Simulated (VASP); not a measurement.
# W (P6_3/mmc) in VASP: notebook, part 2 of 2

VASP 6.6.1.

**3. Single point, PBE (16.50 Å³/atom)**

This run uses another cell than the first one, of 16.50 Å³/atom.

File INCAR:

```
SYSTEM = W
ALGO     = Normal         ! electronic algorithm
EDIFF    = 1E-6           ! SCF threshold, eV
ENCUT    = 520            ! plane-wave cutoff, eV
GGA      = PE             ! functional
ISIF     = 2              ! what is computed and relaxed
ISMEAR   = -1             ! smearing method
LASPH    = .TRUE.         ! aspherical terms in the spheres
LCHARG   = .FALSE.        ! write CHGCAR
LREAL    = .FALSE.        ! projectors in reciprocal space
LWAVE    = .FALSE.        ! write WAVECAR
NBANDS   = 36             ! bands
NELM     = 60             ! most SCF steps
PREC     = Accurate       ! precision mode
SIGMA    = 0.1            ! smearing width, eV
```

File KPOINTS:

```
k-points
0
G
  15 15 4
  0 0 0
```

File POSCAR:

```
W
1.0
    2.7861778685      0.0000000000      0.0000000000
   -1.3930889343      2.4129008136      0.0000000000
    0.0000000000      0.0000000000      9.8165636470
W
4
Direct
    0.0000000000      0.0000000000      1.0000000000
    0.0000000000      0.0000000000      0.5000000000
    0.3333333333      0.6666666667      0.2500000000
    0.6666666667      0.3333333333      0.7500000000
```

Potentials or basis: VASP PAW PBE potentials, release 64 (W_sv).

Command:

```console
cat potpaw_PBE.64/W_sv/POTCAR > POTCAR
mpirun -np 1 vasp_std > vasp.out
```

OUTCAR:

```text
SYSTEM = W
   EDIFF = 1E-6
   ENCUT = 520
   GGA = PE
   ISIF = 2
   ISMEAR = -1
   LASPH = .TRUE.
   LREAL = .FALSE.
   NELM = 60
   PREC = Accurate

 ion  position               nearest neighbor table
   1  0.000  0.000  0.000-   3 2.93   4 2.93   4 2.93   3 2.93   4 2.93   3 2.93
   2  0.000  0.000  0.500-   3 2.93   4 2.93   4 2.93   3 2.93   4 2.93   3 2.93
   3  0.333  0.667  0.250-   1 2.93   2 2.93   1 2.93   2 2.93   1 2.93   2 2.93
   4  0.667  0.333  0.750-   1 2.93   2 2.93   1 2.93   2 2.93   1 2.93   2 2.93

  LATTYP: Found a hexagonal cell.
 ALAT       =     2.7861778685
 C/A-ratio  =     3.5233083135

  Lattice vectors:

 A1 = (   2.7861778685,   0.0000000000,   0.0000000000)
 A2 = (  -1.3930889343,   2.4129008136,   0.0000000000)
 A3 = (   0.0000000000,   0.0000000000,   9.8165636470)

Analysis of symmetry for initial positions (statically):
=====================================================================
 Subroutine PRICEL returns:
 Original cell was already a primitive cell.

 Routine SETGRP: Setting up the symmetry group for a
 hexagonal supercell.

 Subroutine GETGRP returns: Found 24 space group operations
 (whereof 12 operations were pure point group operations)
 out of a pool of 24 trial point group operations.

The static configuration has the point symmetry D_3d.
 The point group associated with its full space group is D_6h.

Analysis of symmetry for dynamics (positions and initial velocities):
=====================================================================
 Subroutine PRICEL returns:
 Original cell was already a primitive cell.

 Routine SETGRP: Setting up the symmetry group for a
 hexagonal supercell.

 Subroutine GETGRP returns: Found 24 space group operations
 (whereof 12 operations were pure point group operations)
 out of a pool of 24 trial point group operations.

The dynamic configuration has the point symmetry D_3d.
 The point group associated with its full space group is D_6h.

 Subroutine INISYM returns: Found 24 space group operations
 (whereof 12 operations are pure point group operations),
 and found     1 'primitive' translations

----------------------------------------------------------------------------------------

                                     Primitive cell

  volume of cell :      65.9945

  direct lattice vectors                    reciprocal lattice vectors
     2.786177868  0.000000000  0.000000000     0.358914630  0.207219459  0.000000000
    -1.393088934  2.412900814  0.000000000     0.000000000  0.414438917  0.000000000
     0.000000000  0.000000000  9.816563647     0.000000000  0.000000000  0.101868641

  length of vectors
     2.786177868  2.786177869  9.816563647     0.414438917  0.414438917  0.101868641

  position of ions in fractional coordinates (direct lattice)
     0.000000000  0.000000000  0.000000000
     0.000000000  0.000000000  0.500000000
     0.333333333  0.666666667  0.250000000
     0.666666667  0.333333333  0.750000000

  ion indices of the primitive-cell ions
   primitive index   ion index
                 1           1
                 2           2
                 3           3
                 4           4

----------------------------------------------------------------------------------------

[... 23 lines left out ...]

 Following reciprocal coordinates:
            Coordinates               Weight
  0.000000  0.000000  0.000000      1.000000
  0.066667  0.000000  0.000000      6.000000
  0.133333  0.000000  0.000000      6.000000
  0.200000  0.000000  0.000000      6.000000
  0.266667  0.000000  0.000000      6.000000
  0.333333  0.000000  0.000000      6.000000
[... 16 lines left out ...]
  0.333333  0.200000  0.000000     12.000000
  0.400000  0.200000  0.000000      6.000000
 [... further k-points ...]
   k-points           NKPTS =     81   k-points in BZ     NKDIM =     81   number of bands    NBANDS=     36
   number of dos      NEDOS =    301   number of ions     NIONS =      4
   total plane-waves  NPLWV =  46080
   dimension x,y,z NGX =    24 NGY =   24 NGZ =   80
   dimension x,y,z NGXF=    48 NGYF=   48 NGZF=  160
   ions per type =               4
   NGX,Y,Z   is equivalent  to a cutoff of  14.32, 14.32, 13.55 a.u.
   NGXF,Y,Z  is equivalent  to a cutoff of  28.64, 28.64, 27.10 a.u.
 SYSTEM =  W
   PREC   = accura    normal or accurate (medium, high low for compatibility)
   ISTART =      0    job   : 0-new  1-cont  2-samecut
   ICHARG =      2    charge: 1-file 2-atom 10-const
   ISPIN  =      1    spin polarized calculation?
   LNONCOLLINEAR =      F non collinear calculations
   LSORBIT =      F    spin-orbit coupling
   LASPH  =      T    aspherical Exc in radial PAW
   ENCUT  =  520.0 eV  38.22 Ry    6.18 a.u.   5.18  5.18 18.25*2*pi/ulx,y,z
   NELM   =     60;   NELMIN=  2; NELMDL= -5     # of ELM steps
   EDIFF  = 0.1E-05   stopping-criterion for ELM
   LREAL  =      F    real-space projection
   EDIFFG = 0.1E-04   stopping-criterion for IOM
   NSW    =      0    number of steps for IOM
   IBRION =     -1    ionic relax: 0-MD 1-quasi-New 2-CG
   NFREE  =      0    steps in history (QN), initial steepest desc. (CG)
   ISIF   =      2    stress and relaxation
   ISYM   =      2    0-nonsym 1-usesym 2-fastsym
   POTIM  = 0.5000    time-step for ionic-motion
   TEBEG  =    0.0;   TEEND  =   0.0 temperature during run
   PSTRESS=    0.0 pullay stress
   NELECT =      56.0000    total number of electrons
   NUPDOWN=      -1.0000    fix difference up-down
   EMIN   =  10.00;   EMAX   =-10.00  energy-range for DOS
   EFERMI =   0.00;   METHOD = LEGACY
   ISMEAR =    -1;   SIGMA  =   0.10  broadening in eV -4-tet -1-fermi 0-gaus
   EFERMI_NEDOS =   21; number of points for ismear=-14 and -15
   IALGO  =     38    algorithm
   IMIX   =      4    mixing-type and parameters
     AMIX     =   0.40;   BMIX     =  1.00
     AMIX_MAG =   1.60;   BMIX_MAG =  1.00
  volume/ion in A,a.u.               =      16.50       111.34
  Fermi-wavevector in a.u.,A,eV,Ry     =   1.549892  2.928872 32.683463  2.402167
  Thomas-Fermi vector in A             =   2.654634
   LORBIT       =      0    0 simple, 1 ext, 2 COOP (PROOUT), +10 PAW based schemes
   GGA     = PE    functional components
   LHFCALC =     F    Hartree Fock is set to
   AEXX    =    0.0000 exact exchange contribution
   IVDW    =     0    specifies the selected vdW correction
   LEPSILON=     F    determine dielectric tensor
   LRPA    =     F    only Hartree local field effects (RPA)
 non-spin polarized calculation
  energy-cutoff  :      520.00
  volume of cell :       65.99
 maximum number of plane-waves:      1796
 NGX is ok and might be reduce to    24

 number of electron      56.0000008 magnetization

 Free energy of the ion-electron system (eV)
  ---------------------------------------------------
  ext. energy  EPLUGINS =         0.00000000
  ---------------------------------------------------
  free energy    TOTEN  =       -49.96182445 eV

  energy without entropy =      -49.82887792  energy(sigma->0) =      -49.89535118

 E-fermi :  10.5164     XC(G=0): -13.3993

 val. band max:       10.5137950757   @ k =   0.0667   0.0667   0.0000
 cond. band min:      10.5208747949   @ k =   0.0667   0.0000   0.5000
 fundamental gap:      0.0070797192
 Fermi energy:        10.5164132745

 k-point     1 :       0.0000    0.0000    0.0000
  band No.  band energies     occupation
      1     -63.2672      2.00000
      2     -63.2416      2.00000
      3     -63.2147      2.00000
      4     -63.1890      2.00000
      5     -27.9837      2.00000
      6     -27.5472      2.00000
[... 925 lines left out ...]
     35      15.0484      0.00000
     36      15.2169      0.00000

 [... further k-points ...]

------------------------ aborting loop because EDIFF is reached ----------------------------------------

  FORCE on cell =-STRESS in cart. coord.  units (eV):
  Direction    XX          YY          ZZ          XY          YZ          ZX
  --------------------------------------------------------------------------------------
  -------------------------------------------------------------------------------------
  Total        0.2677274      0.2677274     -0.0091964     -0.0000000     -0.0000000     -0.0000000
  in kB        6.4997340      6.4997340     -0.2232659     -0.0000000     -0.0000000     -0.0000000
  external PRESSURE =       4.2587340 kB  Pullay stress =       0.0000000 kB

 VOLUME and BASIS-vectors are now :
 -----------------------------------------------------------------------------
  energy-cutoff  :      520.00
  volume of cell :       65.99
      direct lattice vectors                 reciprocal lattice vectors
     2.786177868  0.000000000  0.000000000     0.358914630  0.207219459  0.000000000
    -1.393088934  2.412900814  0.000000000     0.000000000  0.414438917  0.000000000
     0.000000000  0.000000000  9.816563647     0.000000000  0.000000000  0.101868641

 POSITION                                       TOTAL-FORCE (eV/Angst)
 -----------------------------------------------------------------------------------
      0.00000      0.00000      0.00000        -0.000000      0.000000     -0.000000
      0.00000      0.00000      4.90828        -0.000000      0.000000     -0.000000
     -0.00000      1.60860      2.45414         0.000000      0.000000      0.000000
      1.39309      0.80430      7.36242         0.000000      0.000000     -0.000000
 -----------------------------------------------------------------------------------
    total drift:                               -0.000000      0.000000     -0.000000

  FREE ENERGIE OF THE ION-ELECTRON SYSTEM (eV)
  ---------------------------------------------------
  free  energy   TOTEN  =       -49.9618244451 eV

  energy  without entropy=      -49.8288779220  energy(sigma->0) =      -49.89535118
```

Run time: 1.9 min. Hardware: 1 thread of Oxide Virtual Turin-like, shared host; peak memory 0.25 GiB.

What came out:

| Item | Value |
| --- | --- |
| Free energy | -49.9618 eV |
| Pressure | 0.4 GPa |
| Band gap on the k mesh | zero (bands 28 and 29 overlap by 1.95 eV) |

Caveat: spin-orbit coupling is left out, which moves the levels of the heavy elements.

**4. Single point, PBE (17.16 Å³/atom)**

This run uses another cell than the first one, of 17.16 Å³/atom.

File INCAR:

```
PREC = Accurate
ENCUT = 520
EDIFF = 1E-6
ISMEAR = -1
SIGMA = 0.1
LREAL = False
LASPH = True
NELM = 80
ALGO = Normal
ISIF = 2
LWAVE = False
LCHARG = False
GGA = PE
NBANDS = 36
```

File KPOINTS:

```
Automatic mesh
0
Gamma
  15 15 4
```

File POSCAR:

```
W
1.0
    2.8228423082      0.0000000000      0.0000000000
   -1.4114211541      2.4446531497      0.0000000000
    0.0000000000      0.0000000000      9.9457437721
W
4
Direct
    0.0000000000      0.0000000000      1.0000000000
    0.0000000000      0.0000000000      0.5000000000
    0.3333333333      0.6666666667      0.2500000000
    0.6666666667      0.3333333333      0.7500000000
```

Command:

```console
cat potpaw_PBE.64/W_sv/POTCAR > POTCAR
mpirun -np 1 vasp_std > vasp.out
```

Wall time 2.4 min (1 thread of Oxide Virtual Turin-like, shared host); peak memory 0.26 GiB.

Results (log left out):

```
Free energy            : -49.8825 eV
Pressure               : -9.9 GPa
Band gap on the k mesh : zero (bands 28 and 29 overlap by 1.79 eV)
```

Stress tensor (GPa, compression positive):
```
-10.30   0.00   0.00
  0.00 -10.30   0.00
  0.00   0.00  -9.11
```

Levels at points of the mesh, in eV from the Fermi level:
```
           k point  band 24  band 25  band 26  band 27  band 28  band 29  band 30  band 31  band 32  band 33
(0.00, 0.00, 0.00)    -0.52    -0.52    -0.39    -0.39    -0.28    -0.13    -0.13     0.03     0.03     2.07
(0.00, 0.00, 0.50)    -1.25    -0.41    -0.41    -0.41    -0.41    -0.12    -0.12    -0.12    -0.12     2.39
```

Caveat: the cell stands under tension; spin-orbit coupling is left out, which moves the levels of the heavy elements.

**5. The runs side by side**

```tsv
cell	gap on the mesh (eV)	pressure (GPa)
a = 2.749, b = 2.749, c = 9.684 Å, angles 90.0, 90.0, 120.0°, 4 atoms	none	13.1
a = 2.786, b = 2.786, c = 9.817 Å, angles 90.0, 90.0, 120.0°, 4 atoms	none	0.4
a = 2.823, b = 2.823, c = 9.946 Å, angles 90.0, 90.0, 120.0°, 4 atoms	none	-9.9
```

Alike in all rows: task single point; level PBE; potentials or basis VASP PAW PBE potentials, release 64 (W_sv); no spin polarisation; k mesh 15 × 15 × 4; cutoff (eV) 520; smearing fermi-dirac 0.1 eV.

Caveats: spin-orbit coupling is left out, which moves the levels of the heavy elements; the cell stands under pressure (at least some runs); the cell stands under tension (at least some runs).

Total energies depend on the potentials used, so only differences within one code and one set of settings carry meaning.
